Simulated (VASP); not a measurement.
A run of VASP 6.6.1 is set up as follows.

The input INCAR:

```
  PREC = Accurate
  ENCUT = 520
  EDIFF = 1E-7
  ISMEAR = 0
  SIGMA = 0.15
  LREAL = F
  LASPH = T
  NELM = 60
  ALGO = Fast
  ISIF = 2
  LWAVE = F
  LCHARG = F
  GGA = PE
  NBANDS = 24
```

The input KPOINTS:

```
Automatic mesh
0
Gamma
  15 15 8
```

POSCAR

```
TaN
1.0
    3.3883429797      0.0000000000      0.0000000000
   -1.6941714899      2.5249411766      0.0000000000
    0.0000000000      0.0000000000      6.1026334485
Ta N
2 2
Direct
    0.3333333333      0.6666666667      0.0304880884
    0.6666666667      0.3333333333      0.5304880884
    0.3333333333      0.6666666667      0.3545119116
    0.6666666667      0.3333333333      0.8545119116
```

Potentials or basis: VASP PAW PBE potentials, release 64 (Ta_pv, N).

The run is started by

```bash
$ cat potpaw_PBE.64/Ta_pv/POTCAR potpaw_PBE.64/N/POTCAR > POTCAR
$ mpirun -np 1 vasp_std > vasp.out
```

Problem. Estimate the largest force.

Solution. 1.405 eV/Å.

Problem. What does it give for the pressure?

Solution. 4.6 GPa.

Problem. Predict the band gap on the k mesh.

Solution. Zero (bands 16 and 17 overlap by 0.74 eV).

Stress tensor (GPa, compression positive):
```
-13.19   0.00   0.00
  0.00  24.14   0.00
  0.00   0.00   2.74
```

Caveat: the cell differs from its parent crystal (strain +e along x and -e along y +0.0750, strain +e along z and -e/2 along x and y +0.0000); the stress differs along the axes, from -13 to 24 GPa; spin-orbit coupling is left out, which moves the levels of the heavy elements; forces of over 1 eV/Å act on the atoms, so gaps and moduli don't describe the material at rest.

Cost: the PBE single point behind this (4 atoms in its input) needed 11 min (wall time) on one MPI rank of virtual AMD Turin. The host was shared, so the time is rough.
